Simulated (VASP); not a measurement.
# Cr (Im-3m) in VASP: a series of runs

Runs on Cr. Level: revPBE. Tasks: single point.

Everything below comes from runs of VASP 6.6.1. Logs are shortened: lines on timing, memory, paths and dates and some standing lists are left out, and cuts for length are marked.

## Step 1: The cell of the first run

It takes space group Im-3m (No. 229, cubic). The conventional cell has a = 2.863 Å, b = 2.863 Å, c = 2.863 Å, α = 90.00°, β = 90.00°, γ = 90.00°. Cr (site symmetry m-3m) has 14 Cr at 2.48 to 2.86 Å within 3.3 Å.

## Step 2: Single point, revPBE (11.73 Å³/atom)

INCAR reads:

```
SYSTEM = Cr
ALGO     = Normal         ! electronic algorithm
EDIFF    = 1E-6           ! SCF threshold, eV
ENCUT    = 500            ! plane-wave cutoff, eV
GGA      = RE             ! functional
GGA_COMPAT= .False.      
ISIF     = 2              ! what is computed and relaxed
ISMEAR   = -1             ! smearing method
LASPH    = .True.         ! aspherical terms in the spheres
LCHARG   = .True.         ! write CHGCAR
LELF     = .True.         ! ELF
LREAL    = .False.        ! projectors in reciprocal space
LVHAR    = .True.       
LWAVE    = .False.        ! write WAVECAR
NBANDS   = 12             ! bands
NELM     = 120            ! most SCF steps
PREC     = Accurate       ! precision mode
SIGMA    = 0.1            ! smearing width, eV
```

KPOINTS reads:

```
k-points
0
Gamma
  25 25 25
  0 0 0
```

POSCAR reads:

```
Cr
1.0
   -1.4313465308      1.4313465308      1.4313465308
    1.4313465308     -1.4313465308      1.4313465308
    1.4313465308      1.4313465308     -1.4313465308
Cr
1
Direct
    0.0000000000      0.0000000000      0.0000000000
```

Potentials or basis: VASP PAW PBE potentials, release 64 (Cr_pv).

Run with:

```
$ cat potpaw_PBE.64/Cr_pv/POTCAR > POTCAR
$ mpirun -np 1 vasp_std > vasp.out
```

OUTCAR:

```text
SYSTEM = Cr
   EDIFF = 1E-6
   ENCUT = 500
   GGA = RE
   ISIF = 2
   ISMEAR = -1
   LASPH = .True.
   LREAL = .False.
   NELM = 120
   PREC = Accurate

 ion  position               nearest neighbor table
   1  0.000  0.000  0.000-

  LATTYP: Found a body centered cubic cell.
 ALAT       =     2.8626930616

  Lattice vectors:

 A1 = (  -1.4313465308,   1.4313465308,   1.4313465308)
 A2 = (   1.4313465308,  -1.4313465308,   1.4313465308)
 A3 = (   1.4313465308,   1.4313465308,  -1.4313465308)

Analysis of symmetry for initial positions (statically):
=====================================================================
 Subroutine PRICEL returns:
 Original cell was already a primitive cell.

 Routine SETGRP: Setting up the symmetry group for a
 body centered cubic supercell.

 Subroutine GETGRP returns: Found 48 space group operations
 (whereof 48 operations were pure point group operations)
 out of a pool of 48 trial point group operations.

The static configuration has the point symmetry O_h .

Analysis of symmetry for dynamics (positions and initial velocities):
=====================================================================
 Subroutine PRICEL returns:
 Original cell was already a primitive cell.

 Routine SETGRP: Setting up the symmetry group for a
 body centered cubic supercell.

 Subroutine GETGRP returns: Found 48 space group operations
 (whereof 48 operations were pure point group operations)
 out of a pool of 48 trial point group operations.

The dynamic configuration has the point symmetry O_h .

 Subroutine INISYM returns: Found 48 space group operations
 (whereof 48 operations are pure point group operations),
 and found     1 'primitive' translations

----------------------------------------------------------------------------------------

                                     Primitive cell

  volume of cell :      11.7299

  direct lattice vectors                    reciprocal lattice vectors
    -1.431346531  1.431346531  1.431346531     0.000000000  0.349321418  0.349321418
     1.431346531 -1.431346531  1.431346531     0.349321418  0.000000000  0.349321418
     1.431346531  1.431346531 -1.431346531     0.349321418  0.349321418  0.000000000

  length of vectors
     2.479164915  2.479164915  2.479164915     0.494015087  0.494015087  0.494015087

  position of ions in fractional coordinates (direct lattice)
     0.000000000  0.000000000  0.000000000

  ion indices of the primitive-cell ions
   primitive index   ion index
                 1           1

----------------------------------------------------------------------------------------

 KPOINTS: k-points

Automatic generation of k-mesh.
 Grid dimensions read from file:
 generate k-points for:   25   25   25

 Generating k-lattice:

  Cartesian coordinates                     Fractional coordinates (reciprocal lattice)
     0.000000000  0.013972857  0.013972857     0.040000000  0.000000000  0.000000000
     0.013972857  0.000000000  0.013972857     0.000000000  0.040000000  0.000000000
     0.013972857  0.013972857  0.000000000     0.000000000  0.000000000  0.040000000

  Length of vectors
     0.019760603  0.019760603  0.019760603

  Shift w.r.t. Gamma in fractional coordinates (k-lattice)
     0.000000000  0.000000000  0.000000000

 Subroutine IBZKPT returns following result:
 ===========================================

 Found    455 irreducible k-points:

 Following reciprocal coordinates:
            Coordinates               Weight
  0.000000  0.000000  0.000000      1.000000
  0.040000  0.000000  0.000000     12.000000
  0.080000  0.000000  0.000000     12.000000
  0.120000  0.000000  0.000000     12.000000
  0.160000  0.000000  0.000000     12.000000
  0.200000  0.000000  0.000000     12.000000
[... 16 lines left out ...]
  0.400000  0.040000 -0.000000     48.000000
  0.440000  0.040000 -0.000000     48.000000
 [... further k-points ...]
   k-points           NKPTS =    455   k-points in BZ     NKDIM =    455   number of bands    NBANDS=     12
   number of dos      NEDOS =    301   number of ions     NIONS =      1
   total plane-waves  NPLWV =   5832
   dimension x,y,z NGX =    18 NGY =   18 NGZ =   18
   dimension x,y,z NGXF=    36 NGYF=   36 NGZF=   36
   ions per type =               1
   NGX,Y,Z   is equivalent  to a cutoff of  12.07, 12.07, 12.07 a.u.
   NGXF,Y,Z  is equivalent  to a cutoff of  24.14, 24.14, 24.14 a.u.
 SYSTEM =  Cr
   PREC   = accura    normal or accurate (medium, high low for compatibility)
   ISTART =      0    job   : 0-new  1-cont  2-samecut
   ICHARG =      2    charge: 1-file 2-atom 10-const
   ISPIN  =      1    spin polarized calculation?
   LNONCOLLINEAR =      F non collinear calculations
   LSORBIT =      F    spin-orbit coupling
   LASPH  =      T    aspherical Exc in radial PAW
   ENCUT  =  500.0 eV  36.75 Ry    6.06 a.u.   4.52  4.52  4.52*2*pi/ulx,y,z
   NELM   =    120;   NELMIN=  2; NELMDL= -5     # of ELM steps
   EDIFF  = 0.1E-05   stopping-criterion for ELM
   LREAL  =      F    real-space projection
   EDIFFG = 0.1E-04   stopping-criterion for IOM
   NSW    =      0    number of steps for IOM
   IBRION =     -1    ionic relax: 0-MD 1-quasi-New 2-CG
   NFREE  =      0    steps in history (QN), initial steepest desc. (CG)
   ISIF   =      2    stress and relaxation
   ISYM   =      2    0-nonsym 1-usesym 2-fastsym
   POTIM  = 0.5000    time-step for ionic-motion
   TEBEG  =    0.0;   TEEND  =   0.0 temperature during run
   PSTRESS=    0.0 pullay stress
   NELECT =      12.0000    total number of electrons
   NUPDOWN=      -1.0000    fix difference up-down
   EMIN   =  10.00;   EMAX   =-10.00  energy-range for DOS
   EFERMI =   0.00;   METHOD = LEGACY
   ISMEAR =    -1;   SIGMA  =   0.10  broadening in eV -4-tet -1-fermi 0-gaus
   EFERMI_NEDOS =   21; number of points for ismear=-14 and -15
   IALGO  =     38    algorithm
   IMIX   =      4    mixing-type and parameters
     AMIX     =   0.40;   BMIX     =  1.00
     AMIX_MAG =   1.60;   BMIX_MAG =  1.00
  volume/ion in A,a.u.               =      11.73        79.16
  Fermi-wavevector in a.u.,A,eV,Ry     =   1.649569  3.117233 37.022508  2.721078
  Thomas-Fermi vector in A             =   2.738666
   LORBIT       =      0    0 simple, 1 ext, 2 COOP (PROOUT), +10 PAW based schemes
   GGA     = RE    functional components
   LHFCALC =     F    Hartree Fock is set to
   AEXX    =    0.0000 exact exchange contribution
   IVDW    =     0    specifies the selected vdW correction
   LEPSILON=     F    determine dielectric tensor
   LRPA    =     F    only Hartree local field effects (RPA)
 non-spin polarized calculation
  energy-cutoff  :      500.00
  volume of cell :       11.73
 maximum number of plane-waves:       321
 NGX is ok and might be reduce to    18

 number of electron      11.9999985 magnetization

 Free energy of the ion-electron system (eV)
  ---------------------------------------------------
  ext. energy  EPLUGINS =         0.00000000
  ---------------------------------------------------
  free energy    TOTEN  =        -9.11263067 eV

  energy without entropy =       -9.08744369  energy(sigma->0) =       -9.10003718

 E-fermi :  10.8365     XC(G=0): -13.4998

 val. band max:       10.8330835530   @ k =  -0.3200   0.3200   0.2800
 cond. band min:      10.8392219703   @ k =   0.1200   0.0800   0.0000
 fundamental gap:      0.0061384173
 Fermi energy:        10.8364554323

 k-point     1 :       0.0000    0.0000    0.0000
  band No.  band energies     occupation
      1     -31.9597      2.00000
      2     -31.9597      2.00000
      3     -31.9597      2.00000
      4       3.0285      2.00000
      5       9.9470      1.99973
      6       9.9470      1.99973
      7       9.9470      1.99973
      8      11.9706      0.00002
      9      11.9706      0.00002
     10      17.9751      0.00000
     11      33.0052      0.00000
     12      33.0052      0.00000

 k-point     2 :       0.0400    0.0000    0.0000
  band No.  band energies     occupation
      1     -31.9740      2.00000
      2     -31.9641      2.00000
      3     -31.9598      2.00000
      4       3.0981      2.00000
      5       9.9202      1.99979
      6       9.9431      1.99974
      7       9.9938      1.99956
      8      11.9396      0.00003
      9      11.9724      0.00002
     10      17.9752      0.00000
     11      32.8315      0.00000
     12      32.9865      0.00000

 k-point     3 :       0.0800    0.0000    0.0000
  band No.  band energies     occupation
      1     -32.0157      2.00000
      2     -31.9769      2.00000
      3     -31.9600      2.00000
      4       3.3042      2.00000
      5       9.8420      1.99990
      6       9.9271      1.99978
      7      10.1323      1.99825
      8      11.8572      0.00007
      9      11.9783      0.00002
     10      17.9751      0.00000
     11      32.3288      0.00000
     12      32.9004      0.00000
[... 286 lines left out ...]
 k-point    23 :       0.4000    0.0400   -0.0000
  band No.  band energies     occupation
      1     -32.7725      2.00000
      2     -32.2205      2.00000
      3     -31.9703      2.00000
      4       6.5241      2.00000
      5       8.5248      2.00000
      6      10.9806      0.38271
      7      11.9463      0.00003
      8      12.3503      0.00000
      9      13.4444      0.00000
     10      17.9673      0.00000
     11      21.6711      0.00000
     12      28.0674      0.00000

 k-point    24 :       0.4400    0.0400   -0.0000
  band No.  band energies     occupation
      1     -32.8102      2.00000
      2     -32.2333      2.00000
      3     -31.9706      2.00000
      4       6.5273      2.00000
      5       8.4630      2.00000
      6      11.4065      0.00667
      7      11.9631      0.00003
      8      12.4400      0.00000
      9      13.6879      0.00000
     10      17.9637      0.00000
     11      20.8713      0.00000
     12      27.8209      0.00000

 [... further k-points ...]

------------------------ aborting loop because EDIFF is reached ----------------------------------------

  FORCE on cell =-STRESS in cart. coord.  units (eV):
  Direction    XX          YY          ZZ          XY          YZ          ZX
  --------------------------------------------------------------------------------------
  -------------------------------------------------------------------------------------
  Total       -0.0442972     -0.0442972     -0.0442972      0.0000000      0.0000000      0.0000000
  in kB       -6.0505206     -6.0505206     -6.0505206      0.0000000      0.0000000      0.0000000
  external PRESSURE =      -6.0505206 kB  Pullay stress =       0.0000000 kB

 VOLUME and BASIS-vectors are now :
 -----------------------------------------------------------------------------
  energy-cutoff  :      500.00
  volume of cell :       11.73
      direct lattice vectors                 reciprocal lattice vectors
    -1.431346531  1.431346531  1.431346531     0.000000000  0.349321418  0.349321418
     1.431346531 -1.431346531  1.431346531     0.349321418  0.000000000  0.349321418
     1.431346531  1.431346531 -1.431346531     0.349321418  0.349321418  0.000000000

 POSITION                                       TOTAL-FORCE (eV/Angst)
 -----------------------------------------------------------------------------------
      0.00000      0.00000      0.00000        -0.000000      0.000000      0.000000
 -----------------------------------------------------------------------------------
    total drift:                                0.000000      0.000000      0.000000

  FREE ENERGIE OF THE ION-ELECTRON SYSTEM (eV)
  ---------------------------------------------------
  free  energy   TOTEN  =        -9.1126306687 eV

  energy  without entropy=       -9.0874436875  energy(sigma->0) =       -9.10003718
```

It took 55 s on 1 thread of Intel Xeon (Emerald Rapids), shared host; peak memory 0.17 GiB.

What came out:

| Quantity | Value |
| --- | --- |
| Free energy | -9.1126 eV |
| Pressure | -0.6 GPa |
| Band gap on the k mesh | zero (bands 6 and 7 overlap by 3.23 eV) |

Levels at points of the mesh, in eV from the Fermi level:
```tsv
k point	band 2	band 3	band 4	band 5	band 6	band 7	band 8	band 9	band 10	band 11
(0.00, 0.00, 0.00)	-42.80	-42.80	-7.81	-0.89	-0.89	-0.89	1.13	1.13	7.14	22.17
```

Caveat: the PAW data sets were made with another functional, which shifts forces and pressure a little; the run has no spin polarisation.

[end of part 1 of 3]
